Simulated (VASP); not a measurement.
# ZrN (Fm-3m) in VASP: elastic constants with PBE

Aim: the elastic constants of ZrN with PBE.

Program: VASP 6.6.1. These are calculated values, not measurements. Logs are shortened: lines on timing, memory, paths and dates and some standing lists are left out, and cuts for length are marked.

## (1) The cell of the first run

The structure is cubic, space group Fm-3m (No. 225). The conventional cell has a = 4.600 Å, b = 4.600 Å, c = 4.600 Å, α = 90.00°, β = 90.00°, γ = 90.00°. Zr (site symmetry m-3m) has 6 N at 2.30 Å within 3.0 Å. Within 3.0 Å of N (site symmetry m-3m) lie 6 Zr at 2.30 Å.

## (2) Elastic constants, PBE

The input, INCAR:

```
SYSTEM = ZrN
ALGO = Normal
EDIFF = 1E-8
ENCUT = 600
GGA = PE
GGA_COMPAT = .FALSE.
IBRION = 6
ISIF = 3
ISMEAR = 1
LASPH = .TRUE.
LCHARG = .FALSE.
LREAL = .FALSE.
LWAVE = .FALSE.
NBANDS = 16
NELM = 120
NFREE = 2
NSW = 1
POTIM = 0.015
PREC = Accurate
SIGMA = 0.05
```

The input, KPOINTS:

```
k-points
0
G
  16 16 16
  0 0 0
```

The input, POSCAR:

```
ZrN
1.0
    0.0000000000      2.3000000000      2.3000000000
    2.3000000000      0.0000000000      2.3000000000
    2.3000000000      2.3000000000      0.0000000000
Zr N
1 1
Direct
    0.5000000000      0.5000000000      0.5000000000
    0.0000000000      0.0000000000      0.0000000000
```

Potentials or basis: VASP PAW PBE potentials, release 64 (Zr_sv, N).

The run is started by

```console
> cat potpaw_PBE.64/Zr_sv/POTCAR potpaw_PBE.64/N/POTCAR > POTCAR
> mpirun -np 1 vasp_std > vasp.out
```

OUTCAR:

```text
SYSTEM = ZrN
   EDIFF = 1E-8
   ENCUT = 600
   GGA = PE
   IBRION = 6
   ISIF = 3
   ISMEAR = 1
   LASPH = .TRUE.
   LREAL = .FALSE.
   NELM = 120
   NFREE = 2
   NSW = 1
   POTIM = 0.015
   PREC = Accurate

 ion  position               nearest neighbor table
   1  0.500  0.500  0.500-   2 2.30   2 2.30   2 2.30   2 2.30   2 2.30   2 2.30
   2  0.000  0.000  0.000-   1 2.30   1 2.30   1 2.30   1 2.30   1 2.30   1 2.30

  LATTYP: Found a face centered cubic cell.
 ALAT       =     4.6000000000

  Lattice vectors:

 A1 = (   0.0000000000,   2.3000000000,   2.3000000000)
 A2 = (   2.3000000000,   0.0000000000,   2.3000000000)
 A3 = (   2.3000000000,   2.3000000000,   0.0000000000)

Analysis of symmetry for initial positions (statically):
=====================================================================
 Subroutine PRICEL returns:
 Original cell was already a primitive cell.

 Routine SETGRP: Setting up the symmetry group for a
 face centered cubic supercell.

 Subroutine GETGRP returns: Found 48 space group operations
 (whereof 48 operations were pure point group operations)
 out of a pool of 48 trial point group operations.

The static configuration has the point symmetry O_h .

Analysis of symmetry for dynamics (positions and initial velocities):
=====================================================================
 Subroutine PRICEL returns:
 Original cell was already a primitive cell.

 Routine SETGRP: Setting up the symmetry group for a
 face centered cubic supercell.

 Subroutine GETGRP returns: Found 48 space group operations
 (whereof 48 operations were pure point group operations)
 out of a pool of 48 trial point group operations.

The dynamic configuration has the point symmetry O_h .

 Subroutine INISYM returns: Found 48 space group operations
 (whereof 48 operations are pure point group operations),
 and found     1 'primitive' translations

----------------------------------------------------------------------------------------

                                     Primitive cell

  volume of cell :      24.3340

  direct lattice vectors                    reciprocal lattice vectors
     0.000000000  2.300000000  2.300000000    -0.217391304  0.217391304  0.217391304
     2.300000000  0.000000000  2.300000000     0.217391304 -0.217391304  0.217391304
     2.300000000  2.300000000  0.000000000     0.217391304  0.217391304 -0.217391304

  length of vectors
     3.252691193  3.252691193  3.252691193     0.376532784  0.376532784  0.376532784

  position of ions in fractional coordinates (direct lattice)
     0.500000000  0.500000000  0.500000000
     0.000000000  0.000000000  0.000000000

  ion indices of the primitive-cell ions
   primitive index   ion index
                 1           1
                 2           2

----------------------------------------------------------------------------------------

 KPOINTS: k-points

Automatic generation of k-mesh.
 Grid dimensions read from file:
 generate k-points for:   16   16   16

 Generating k-lattice:

[... 102 lines left out ...]

 number of electron      17.0000000 magnetization

 Free energy of the ion-electron system (eV)
  ---------------------------------------------------
  ext. energy  EPLUGINS =         0.00000000
  ---------------------------------------------------
  free energy    TOTEN  =       -20.37244752 eV

  energy without entropy =      -20.37208895  energy(sigma->0) =      -20.37232799

------------------------ aborting loop because EDIFF is reached ----------------------------------------

  FORCE on cell =-STRESS in cart. coord.  units (eV):
  Direction    XX          YY          ZZ          XY          YZ          ZX
  --------------------------------------------------------------------------------------
  -------------------------------------------------------------------------------------
  Total       -0.1109967     -0.1109967     -0.1109967      0.0000000      0.0000000      0.0000000
  in kB       -7.3081423     -7.3081423     -7.3081423      0.0000000      0.0000000      0.0000000
  external PRESSURE =      -7.3081423 kB  Pullay stress =       0.0000000 kB
[... 89 lines left out ...]
  FREE ENERGIE OF THE ION-ELECTRON SYSTEM (eV)
  ---------------------------------------------------
  free  energy   TOTEN  =       -20.3649929360 eV

  energy  without entropy=      -20.3649834721  energy(sigma->0) =      -20.36498978

[... ionic steps 4 to 14 ...]

--------------------------------------- Ionic step       15  -------------------------------------------

 number of electron      17.0000000 magnetization

------------------------ aborting loop because EDIFF is reached ----------------------------------------
[... 67 lines left out ...]
--------------------------------------- Ionic step       17  -------------------------------------------

 number of electron      17.0000000 magnetization

 Free energy of the ion-electron system (eV)
  ---------------------------------------------------
  ext. energy  EPLUGINS =         0.00000000
  ---------------------------------------------------
  free energy    TOTEN  =       -20.37141073 eV

  energy without entropy =      -20.37115298  energy(sigma->0) =      -20.37132481

 E-fermi :  11.8397     XC(G=0): -12.4524

 val. band max:       11.8345254752   @ k =   0.1875   0.0625   0.4375
 cond. band min:      11.8471198657   @ k =  -0.4375   0.3125   0.1250
 fundamental gap:      0.0125943905
 Fermi energy:        11.8397103943

 k-point     1 :       0.0000    0.0000    0.0000
  band No.  band energies     occupation
      1     -37.7778      2.00000
      2     -15.4092      2.00000
      3     -15.4088      2.00000
      4     -15.4088      2.00000
      5      -4.3880      2.00000
      6       9.1959      2.00000
[... 433 lines left out ...]
      3     -15.4357      2.00000
      4     -15.4102      2.00000
      5      -4.1861      2.00000
      6       8.3084      2.00000
[... 8 lines left out ...]
     15      21.6904      0.00000
     16      31.9265      0.00000

 [... further k-points ...]

------------------------ aborting loop because EDIFF is reached ----------------------------------------

  FORCE on cell =-STRESS in cart. coord.  units (eV):
  Direction    XX          YY          ZZ          XY          YZ          ZX
  --------------------------------------------------------------------------------------
  -------------------------------------------------------------------------------------
  Total       -0.1005605     -0.1108554     -0.1108554      0.0000000     -0.0000000      0.0000000
  in kB       -6.6210112     -7.2988424     -7.2988424      0.0000000     -0.0000000      0.0000000
  external PRESSURE =      -7.0728987 kB  Pullay stress =       0.0000000 kB
[... 17 lines left out ...]
  FREE ENERGIE OF THE ION-ELECTRON SYSTEM (eV)
  ---------------------------------------------------
  free  energy   TOTEN  =       -20.3714107296 eV

  energy  without entropy=      -20.3711529850  energy(sigma->0) =      -20.37132481

 INTERNAL STRAIN TENSORS FROM STRAINED CELLS
 ============================================

 INTERNAL STRAIN TENSOR FOR ION    1 for displacements in x,y,z  (eV/Angst):
          X           Y           Z          XY          YZ          ZX
  --------------------------------------------------------------------------------
  x     0.00000     0.00000    -0.00000    -0.00000     0.00000     0.00000
  y     0.00000     0.00000     0.00000     0.00000     0.00000    -0.00000
  z    -0.00000    -0.00000    -0.00000    -0.00000    -0.00000     0.00000

 INTERNAL STRAIN TENSORS FROM DISPLACED ATOMS
 ============================================

 INTERNAL STRAIN TENSOR FOR ION    1 for displacements in x,y,z  (eV/Angst):
          X           Y           Z          XY          YZ          ZX
  --------------------------------------------------------------------------------
  x     0.00000     0.00000     0.00000     0.00000     0.00000     0.00000
  y     0.00000     0.00000     0.00000     0.00000     0.00000     0.00000
  z     0.00000     0.00000     0.00000     0.00000     0.00000     0.00000

 INTERNAL STRAIN TENSOR FOR ION    2 for displacements in x,y,z  (eV/Angst):
          X           Y           Z          XY          YZ          ZX
  --------------------------------------------------------------------------------
  x     0.00000     0.00000     0.00000     0.00000     0.00000     0.00000
  y     0.00000     0.00000     0.00000     0.00000     0.00000     0.00000
  z     0.00000     0.00000     0.00000     0.00000     0.00000     0.00000

 Eigenvectors and eigenvalues of the dynamical matrix
 ----------------------------------------------------

   1 f  =   13.692721 THz    86.033903 2PiTHz  456.740006 cm-1    56.628518 meV
             X         Y         Z           dx          dy          dz
      2.300000  2.300000  2.300000     0.000000    0.000000   -0.364802
      0.000000  0.000000  0.000000     0.000000    0.000000    0.931085
[... 21 lines left out ...]
   6 f/i=    0.000463 THz     0.002912 2PiTHz    0.015457 cm-1     0.001916 meV
             X         Y         Z           dx          dy          dz
      2.300000  2.300000  2.300000    -0.054354    0.917385    0.149567
      0.000000  0.000000  0.000000    -0.021296    0.359434    0.058601

--------------------------------------------------------------------------------------------------------

 ELASTIC MODULI CONTR FROM IONIC RELAXATION (kBar)
 Direction    XX          YY          ZZ          XY          YZ          ZX
 --------------------------------------------------------------------------------
 XX           0.0000      0.0000      0.0000      0.0000      0.0000      0.0000
 YY           0.0000      0.0000      0.0000      0.0000      0.0000      0.0000
 ZZ           0.0000      0.0000      0.0000      0.0000      0.0000      0.0000
 XY           0.0000      0.0000      0.0000      0.0000      0.0000      0.0000
 YZ           0.0000      0.0000      0.0000      0.0000      0.0000      0.0000
 ZX           0.0000      0.0000      0.0000      0.0000      0.0000      0.0000
 --------------------------------------------------------------------------------

 TOTAL ELASTIC MODULI (kBar)
 Direction    XX          YY          ZZ          XY          YZ          ZX
 --------------------------------------------------------------------------------
 XX        5149.3450   1137.0318   1137.0318      0.0000      0.0000      0.0000
 YY        1137.0318   5149.3450   1137.0318      0.0000      0.0000      0.0000
 ZZ        1137.0318   1137.0318   5149.3450     -0.0000      0.0000     -0.0000
 XY           0.0000      0.0000     -0.0000   1057.3897      0.0000      0.0000
 YZ           0.0000      0.0000      0.0000      0.0000   1057.3897     -0.0000
 ZX           0.0000      0.0000     -0.0000      0.0000     -0.0000   1057.3897
 --------------------------------------------------------------------------------
```

It took 36 min on 1 thread of AMD EPYC 9R45 (Zen 5), shared host; peak memory 0.87 GiB.

What came out:

```
Elastic constants C11, C12, C44 : 515, 114, 106 GPa
Voigt bulk modulus              : 247 GPa
Highest phonon frequency at Γ   : 457 cm⁻¹
```

Phonon frequencies in cm⁻¹ (negative: imaginary):
```tsv
q point	frequencies
(0.000, 0.000, 0.000)	0 0 0 457 457 457
```

Elastic tensor in Voigt notation (GPa, in the Cartesian axes of the cell as first typed):
```
515 114 114   0   0   0
114 515 114   0   0   0
114 114 515   0   0   0
  0   0   0 106   0   0
  0   0   0   0 106   0
  0   0   0   0   0 106
```

Clamped-ion elastic tensor (GPa):
```
515 114 114   0   0   0
114 515 114   0   0   0
114 114 515   0   0   0
  0   0   0 106   0   0
  0   0   0   0 106   0
  0   0   0   0   0 106
```
